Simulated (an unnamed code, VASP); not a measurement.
## Ga2O3: VASP beside the unnamed code

The input POSCAR:

```
Ga2O3
1.0
    6.1274132876     -1.5195579568     -0.0025611063
    6.1274132876      1.5195579568     -0.0025611063
   -1.3836386898      0.0000000000      5.5282618976
Ga O
4 6
Direct
    0.3404405748      0.3404405748      0.6876236690
    0.6595594252      0.6595594252      0.3123763310
    0.9113898129      0.9113898129      0.2090527644
    0.0886101871      0.0886101871      0.7909472356
    0.5022774002      0.5022774002      0.7433364315
    0.4977225998      0.4977225998      0.2566635685
    0.8267977504      0.8267977504      0.4376130563
    0.1732022496      0.1732022496      0.5623869437
    0.1654236791      0.1654236791      0.1070564142
    0.8345763209      0.8345763209      0.8929435858
```

Contents of INCAR.step1:

```
SYSTEM = Ga2O3
  PREC = Accurate
  ENCUT = 520
  ISMEAR = 0
  SIGMA = 0.01
  LREAL = .False.
  LASPH = .True.
  NELM = 80
  NBANDS = 55
  GGA = PE
  ALGO = Normal
  EDIFF = 1E-4
  LWAVE = .True.
  LCHARG = .False.
```

INCAR.step2

```
SYSTEM = Ga2O3
  PREC = Accurate
  ENCUT = 520
  EDIFF = 1E-6
  ISMEAR = 0
  SIGMA = 0.01
  LREAL = .False.
  LASPH = .True.
  NELM = 80
  ALGO = Normal
  ISIF = 2
  LWAVE = .False.
  LCHARG = .False.
  METAGGA = R2SCAN
  LMIXTAU = .True.
  NBANDS = 55
  ISTART = 1
```

File KPOINTS:

```
Automatic mesh
0
Gamma
  8 8 4
  0 0 0
```

Input for the unnamed code:

```yaml
crystal:
  lattice:
    - [6.1274132876, -1.5195579568, -0.0025611063]
    - [6.1274132876, 1.5195579568, -0.0025611063]
    - [-1.3836386898, 0.0, 5.5282618976]
  atoms:
    - { symbol: Ga, position: [0.3404405748, 0.3404405748, 0.687623669] }
    - { symbol: Ga, position: [0.6595594252, 0.6595594252, 0.312376331] }
    - { symbol: Ga, position: [0.9113898129, 0.9113898129, 0.2090527644] }
    - { symbol: Ga, position: [0.0886101871, 0.0886101871, 0.7909472356] }
    - { symbol: O, position: [0.5022774002, 0.5022774002, 0.7433364315] }
    - { symbol: O, position: [0.4977225998, 0.4977225998, 0.2566635685] }
    - { symbol: O, position: [0.8267977504, 0.8267977504, 0.4376130563] }
    - { symbol: O, position: [0.1732022496, 0.1732022496, 0.5623869437] }
    - { symbol: O, position: [0.1654236791, 0.1654236791, 0.1070564142] }
    - { symbol: O, position: [0.8345763209, 0.8345763209, 0.8929435858] }
kpoints:
  mp_grid: { grid: [8, 8, 4] }
  band_path:
    path:
      - [0.0, 0.0, 0.0]
      - [-0.266303588, 0.266303588, 0.0]
      - [-0.733696412, -0.266303588, 0.0]
      - [-0.5, -0.5, 0.0]
      - [-0.5, -0.5, 0.5]
      - [-0.7419050365, -0.2580949635, 0.5]
      - [-0.2580949635, 0.2580949635, 0.5]
      - [0.0, 0.0, 0.5]
      - [-0.5, 0.0, 0.5]
      - [-0.057292, 0.057292, 0.0]
    npoints: 1
hamiltonian:
  xc: r2scan
scf:
  occupations: { method: fixed }
  n_extra_bands: 6
output:
  forces: true
  stress: true
  eigenvalues: true
```

Change from the starting cell: uniaxial_z strain -2.0%.

Alike in both runs: task single point; functional r2SCAN; k mesh 8 × 8 × 4; no spin polarisation.

|  | VASP | unnamed code |
| --- | --- | --- |
| version | VASP 6.6.1 | unnamed code |
| potentials or method | VASP PAW PBE potentials, release 64 (Ga_d, O) | plane waves, PAW |
| plane-wave cutoff (eV) | 520 | 500 |
| occupations | gaussian, width 0.01 eV | fixed |
| valence electrons in the cell | 88 | 88 |

```tsv
	VASP	unnamed code	unnamed code less VASP
gap on the k mesh at the Fermi level (eV)	3.14	3.16	+0.017
pressure (GPa)	6.0	4.0	-1.95
traceless stress, the component that is largest in VASP (GPa)	3.27	3.33	+0.058
rms of the force components (eV/Å)	0.034	0.001	-0.0327
```

VASP's potentials were made for PBE, not for r2SCAN. Atom by atom the forces differ by 0.034 eV/Å (rms over components).

Run times:

- unnamed code: 25 s of wall time on 2 threads of an AMD EPYC 7R13 (Zen 3), started by `dft run input.yaml --threads 2 --pin off --max-ram 29491MiB --backend cpu --events-out ev --progress --plain --runs-dir out`.

Each time is that of a single run on a shared host, so it is rough. A time includes anything else that the run computed. The unnamed code was a development build.
